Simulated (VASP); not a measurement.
# Nb (Im-3m) in VASP: single point with RPBE

Aim: the single point of Nb with RPBE.

Program: VASP 6.6.1. These are calculated values, not measurements. Logs are shortened: lines on timing, memory, paths and dates and some standing lists are left out, and cuts for length are marked.

### 1 The cell of the first run

The structure is cubic, space group Im-3m (No. 229). Conventional cell: a = 3.329 Å, b = 3.329 Å, c = 3.329 Å, α = 90.00°, β = 90.00°, γ = 90.00°. Nb (site symmetry m-3m) has 14 Nb at 2.88 to 3.33 Å within 3.8 Å.

### 2 Single point, RPBE, non-collinear spin, zero start, spin-orbit coupling

Contents of INCAR:

```
PREC     = Accurate       # precision mode
ENCUT    = 500            # plane-wave cutoff, eV
EDIFF    = 1E-6           # SCF threshold, eV
ISMEAR   = -1             # smearing method
SIGMA    = 0.1            # smearing width, eV
LREAL    = False          # projectors in reciprocal space
LASPH    = True           # aspherical terms in the spheres
NELM     = 200            # most SCF steps
ALGO     = Normal         # electronic algorithm
ISIF     = 2              # what is computed and relaxed
LWAVE    = False          # write WAVECAR
LCHARG   = True           # write CHGCAR
LNONCOLLINEAR= True           # non-collinear magnetism
MAGMOM   = 0 0 0          # initial moments
LORBIT   = 11             # projections on sites
LSORBIT  = True           # spin-orbit coupling
GGA_COMPAT= False        
LORBMOM  = True         
LMAXMIX  = 4              # l up to which the mixer works
GGA      = RP             # functional
LVHAR    = True         
NBANDS   = 24             # bands
```

Contents of KPOINTS:

```
regular mesh
0
Gamma
  13 13 13
```

Contents of POSCAR:

```
Nb
1.0
   -1.6643860557      1.6643860557      1.6643860557
    1.6643860557     -1.6643860557      1.6643860557
    1.6643860557      1.6643860557     -1.6643860557
Nb
1
Direct
    0.0000000000      0.0000000000      0.0000000000
```

Potentials or basis: VASP PAW PBE potentials, release 64 (Nb_sv).

On the command line:

```sh
> cat potpaw_PBE.64/Nb_sv/POTCAR > POTCAR
> mpirun -np 1 vasp_ncl > vasp.out
```

OUTCAR:

```text
PREC = Accurate
   ENCUT = 500
   EDIFF = 1E-6
   ISMEAR = -1
   LREAL = False
   LASPH = True
   NELM = 200
   ISIF = 2
   LNONCOLLINEAR = True
   LORBIT = 11
   LSORBIT = True
   GGA = RP

 ion  position               nearest neighbor table
   1  0.000  0.000  0.000-

  LATTYP: Found a body centered cubic cell.
 ALAT       =     3.3287721114

  Lattice vectors:

 A1 = (  -1.6643860557,   1.6643860557,   1.6643860557)
 A2 = (   1.6643860557,  -1.6643860557,   1.6643860557)
 A3 = (   1.6643860557,   1.6643860557,  -1.6643860557)

Analysis of symmetry for initial positions (statically):
=====================================================================
 Subroutine PRICEL returns:
 Original cell was already a primitive cell.

 Routine SETGRP: Setting up the symmetry group for a
 body centered cubic supercell.

 Subroutine GETGRP returns: Found 48 space group operations
 (whereof 48 operations were pure point group operations)
 out of a pool of 48 trial point group operations.

The static configuration has the point symmetry O_h .

Analysis of symmetry for dynamics (positions and initial velocities):
=====================================================================
 Subroutine PRICEL returns:
 Original cell was already a primitive cell.

 Routine SETGRP: Setting up the symmetry group for a
 body centered cubic supercell.

 Subroutine GETGRP returns: Found 48 space group operations
 (whereof 48 operations were pure point group operations)
 out of a pool of 48 trial point group operations.

The dynamic configuration has the point symmetry O_h .

Analysis of structural, dynamic, and magnetic symmetry:
=====================================================================
 Subroutine PRICEL returns:
 Original cell was already a primitive cell.

 Routine SETGRP: Setting up the symmetry group for a
 body centered cubic supercell.

 Subroutine GETGRP returns: Found 48 space group operations
 (whereof 48 operations were pure point group operations)
 out of a pool of 48 trial point group operations.

The overall configuration has the point symmetry O_h .

 Subroutine INISYM returns: Found 48 space group operations
 (whereof 48 operations are pure point group operations),
 and found     1 'primitive' translations

----------------------------------------------------------------------------------------

                                     Primitive cell

  volume of cell :      18.4426

  direct lattice vectors                    reciprocal lattice vectors
    -1.664386056  1.664386056  1.664386056     0.000000000  0.300411072  0.300411072
     1.664386056 -1.664386056  1.664386056     0.300411072  0.000000000  0.300411072
     1.664386056  1.664386056 -1.664386056     0.300411072  0.300411072  0.000000000

  length of vectors
     2.882801212  2.882801212  2.882801212     0.424845413  0.424845413  0.424845413

  position of ions in fractional coordinates (direct lattice)
     0.000000000  0.000000000  0.000000000

  ion indices of the primitive-cell ions
   primitive index   ion index
                 1           1

----------------------------------------------------------------------------------------

 KPOINTS: regular mesh

Automatic generation of k-mesh.
 Grid dimensions read from file:
 generate k-points for:   13   13   13

 Generating k-lattice:

  Cartesian coordinates                     Fractional coordinates (reciprocal lattice)
     0.000000000  0.023108544  0.023108544     0.076923077  0.000000000  0.000000000
     0.023108544  0.000000000  0.023108544     0.000000000  0.076923077  0.000000000
     0.023108544  0.023108544  0.000000000     0.000000000  0.000000000  0.076923077

  Length of vectors
     0.032680416  0.032680416  0.032680416

  Shift w.r.t. Gamma in fractional coordinates (k-lattice)
     0.000000000  0.000000000  0.000000000

 Subroutine IBZKPT returns following result:
 ===========================================

 Found     84 irreducible k-points:

 Following reciprocal coordinates:
            Coordinates               Weight
  0.000000  0.000000  0.000000      1.000000
  0.076923  0.000000  0.000000     12.000000
  0.153846  0.000000  0.000000     12.000000
  0.230769  0.000000  0.000000     12.000000
  0.307692  0.000000  0.000000     12.000000
  0.384615  0.000000  0.000000     12.000000
[... 16 lines left out ...]
  0.153846  0.076923  0.076923     24.000000
  0.230769  0.076923  0.076923     24.000000
 [... further k-points ...]
   k-points           NKPTS =     84   k-points in BZ     NKDIM =     84   number of bands    NBANDS=     24
   number of dos      NEDOS =    301   number of ions     NIONS =      1
   total plane-waves  NPLWV =  13824
   dimension x,y,z NGX =    24 NGY =   24 NGZ =   24
   dimension x,y,z NGXF=    48 NGYF=   48 NGZF=   48
   ions per type =               1
   NGX,Y,Z   is equivalent  to a cutoff of  13.84, 13.84, 13.84 a.u.
   NGXF,Y,Z  is equivalent  to a cutoff of  27.68, 27.68, 27.68 a.u.
 SYSTEM =  unknown system
   PREC   = accura    normal or accurate (medium, high low for compatibility)
   ISTART =      0    job   : 0-new  1-cont  2-samecut
   ICHARG =      2    charge: 1-file 2-atom 10-const
   ISPIN  =      1    spin polarized calculation?
   LNONCOLLINEAR =      T non collinear calculations
   LSORBIT =      T    spin-orbit coupling
   LASPH  =      T    aspherical Exc in radial PAW
   ENCUT  =  500.0 eV  36.75 Ry    6.06 a.u.   5.26  5.26  5.26*2*pi/ulx,y,z
   NELM   =    200;   NELMIN=  2; NELMDL= -5     # of ELM steps
   EDIFF  = 0.1E-05   stopping-criterion for ELM
   LREAL  =      F    real-space projection
   EDIFFG = 0.1E-04   stopping-criterion for IOM
   NSW    =      0    number of steps for IOM
   IBRION =     -1    ionic relax: 0-MD 1-quasi-New 2-CG
   NFREE  =      0    steps in history (QN), initial steepest desc. (CG)
   ISIF   =      2    stress and relaxation
   ISYM   =      2    0-nonsym 1-usesym 2-fastsym
   POTIM  = 0.5000    time-step for ionic-motion
   TEBEG  =    0.0;   TEEND  =   0.0 temperature during run
   PSTRESS=    0.0 pullay stress
   NELECT =      13.0000    total number of electrons
   NUPDOWN=      -1.0000    fix difference up-down
   EMIN   =  10.00;   EMAX   =-10.00  energy-range for DOS
   EFERMI =   0.00;   METHOD = LEGACY
   ISMEAR =    -1;   SIGMA  =   0.10  broadening in eV -4-tet -1-fermi 0-gaus
   EFERMI_NEDOS =   21; number of points for ismear=-14 and -15
   IALGO  =     38    algorithm
   IMIX   =      4    mixing-type and parameters
     AMIX     =   0.40;   BMIX     =  1.00
     AMIX_MAG =   1.60;   BMIX_MAG =  1.00
  volume/ion in A,a.u.               =      18.44       124.46
  Fermi-wavevector in a.u.,A,eV,Ry     =   1.456963  2.753261 28.881651  2.122741
  Thomas-Fermi vector in A             =   2.573820
   LORBIT       =     11    0 simple, 1 ext, 2 COOP (PROOUT), +10 PAW based schemes
   GGA     = RP    functional components
   LHFCALC =     F    Hartree Fock is set to
   AEXX    =    0.0000 exact exchange contribution
   IVDW    =     0    specifies the selected vdW correction
   LEPSILON=     F    determine dielectric tensor
   LRPA    =     F    only Hartree local field effects (RPA)
  energy-cutoff  :      500.00
  volume of cell :       18.44
 maximum number of plane-waves:       956
 NGX is ok and might be reduce to    24

 number of electron      12.9999999 magnetization       0.0000000      0.0000000      0.0000000

 number of electron      12.9999999 magnetization       0.0000000     -0.0000000      0.0000000

 number of electron      12.9999999 magnetization      -0.0000000      0.0000000     -0.0000000

 Free energy of the ion-electron system (eV)
  ---------------------------------------------------
  ext. energy  EPLUGINS =         0.00000000
  ---------------------------------------------------
  free energy    TOTEN  =        -9.81456707 eV

  energy without entropy =       -9.76685194  energy(sigma->0) =       -9.79070950

 E-fermi :  10.9550     XC(G=0): -12.3101

 val. band max:       10.9196476538   @ k =   0.3077   0.1538   0.1538
 cond. band min:      10.9675541951   @ k =   0.0769   0.0769   0.0000
 fundamental gap:      0.0479065412
 Fermi energy:        10.9550231463

 k-point     1 :       0.0000    0.0000    0.0000
  band No.  band energies     occupation
      1     -43.4805      1.00000
      2     -43.4805      1.00000
      3     -20.2664      1.00000
      4     -20.2664      1.00000
      5     -18.1294      1.00000
      6     -18.1294      1.00000
[... 16 lines left out ...]
     23      25.0706      0.00000
     24      25.0706      0.00000

 k-point     2 :       0.0769    0.0000    0.0000
  band No.  band energies     occupation
      1     -43.4680      1.00000
      2     -43.4680      1.00000
      3     -20.2966      1.00000
      4     -20.2966      1.00000
      5     -18.1893      1.00000
      6     -18.1893      1.00000
[... 16 lines left out ...]
     23      25.4814      0.00000
     24      25.4950      0.00000
[... 565 lines left out ...]
     23      26.6238      0.00000
     24      26.6238      0.00000

 k-point    24 :       0.2308    0.0769    0.0769
  band No.  band energies     occupation
      1     -43.3200      1.00000
      2     -43.3200      1.00000
      3     -20.6932      1.00000
      4     -20.6932      1.00000
      5     -18.7792      1.00000
      6     -18.7792      1.00000
[... 16 lines left out ...]
     23      25.3629      0.00000
     24      25.3629      0.00000

 [... further k-points ...]

------------------------ aborting loop because EDIFF is reached ----------------------------------------

  FORCE on cell =-STRESS in cart. coord.  units (eV):
  Direction    XX          YY          ZZ          XY          YZ          ZX
  --------------------------------------------------------------------------------------
  -------------------------------------------------------------------------------------
  Total       -0.0435794     -0.0435794     -0.0435794      0.0000000     -0.0000000     -0.0000000
  in kB       -3.7859014     -3.7859014     -3.7859014      0.0000000     -0.0000000     -0.0000000
  external PRESSURE =      -3.7859014 kB  Pullay stress =       0.0000000 kB

 VOLUME and BASIS-vectors are now :
 -----------------------------------------------------------------------------
  energy-cutoff  :      500.00
  volume of cell :       18.44
      direct lattice vectors                 reciprocal lattice vectors
    -1.664386056  1.664386056  1.664386056     0.000000000  0.300411072  0.300411072
     1.664386056 -1.664386056  1.664386056     0.300411072  0.000000000  0.300411072
     1.664386056  1.664386056 -1.664386056     0.300411072  0.300411072  0.000000000

 POSITION                                       TOTAL-FORCE (eV/Angst)
 -----------------------------------------------------------------------------------
      0.00000      0.00000      0.00000         0.000000     -0.000000      0.000000
 -----------------------------------------------------------------------------------
    total drift:                                0.000000      0.000000      0.000000

  FREE ENERGIE OF THE ION-ELECTRON SYSTEM (eV)
  ---------------------------------------------------
  free  energy   TOTEN  =        -9.8145670689 eV

  energy  without entropy=       -9.7668519363  energy(sigma->0) =       -9.79070950

 orbital moment (x)

 # of ion     p       d       tot
 ----------------------------------------
  1         0.000   0.000   0.000
 ----------------------------------------
            0.000   0.000   0.000

 orbital moment (y)

 # of ion     p       d       tot
 ----------------------------------------
  1         0.000  -0.000  -0.000
 ----------------------------------------
            0.000  -0.000  -0.000

 orbital moment (z)

 # of ion     p       d       tot
 ----------------------------------------
  1         0.000   0.000   0.000
 ----------------------------------------
            0.000   0.000   0.000

 Spin-Orbit-Coupling matrix elements

 Ion:    1  E_soc:     -0.1752437
 l=   1
     0.0000000    -0.0267733    -0.0267733
    -0.0267733     0.0000000    -0.0267733
    -0.0267733    -0.0267733     0.0000000
 l=   2
     0.0000000    -0.0006403     0.0000000    -0.0006403    -0.0017937
    -0.0006403     0.0000000    -0.0013452    -0.0006403    -0.0004484
     0.0000000    -0.0013452     0.0000000    -0.0013452     0.0000000
    -0.0006403    -0.0006403    -0.0013452     0.0000000    -0.0004484
    -0.0017937    -0.0004484     0.0000000    -0.0004484     0.0000000
 l=   3
     0.0000000     0.0000000     0.0000000     0.0000000     0.0000000     0.0000000     0.0000000
     0.0000000     0.0000000     0.0000000     0.0000000     0.0000000     0.0000000     0.0000000
     0.0000000     0.0000000     0.0000000     0.0000000     0.0000000     0.0000000     0.0000000
     0.0000000     0.0000000     0.0000000     0.0000000     0.0000000     0.0000000     0.0000000
     0.0000000     0.0000000     0.0000000     0.0000000     0.0000000     0.0000000     0.0000000
     0.0000000     0.0000000     0.0000000     0.0000000     0.0000000     0.0000000     0.0000000
     0.0000000     0.0000000     0.0000000     0.0000000     0.0000000     0.0000000     0.0000000

 total charge

# of ion       s       p       d       tot
------------------------------------------
    1        2.216   5.997   2.480  10.693

 magnetization (x)

# of ion       s       p       d       tot
------------------------------------------
    1        0.000   0.000   0.000   0.000

 magnetization (y)

# of ion       s       p       d       tot
------------------------------------------
    1       -0.000  -0.000   0.000  -0.000

 magnetization (z)

# of ion       s       p       d       tot
------------------------------------------
    1       -0.000   0.000   0.000  -0.000
```

Wall time 61 s (1 thread of Intel Xeon 8481C, shared host); peak memory 0.22 GiB.

Results:

- Free energy: -9.8146 eV
- Pressure: -0.4 GPa
- Net moment: 0.00 μB per cell
- Valence electrons inside the program's atomic spheres: Nb 10.69

Moments on the atoms (μB; x, y, z):
```
Nb  0.00 0.00 0.00
```

Caveat: the PAW data sets were made with another functional, which shifts forces and pressure a little.
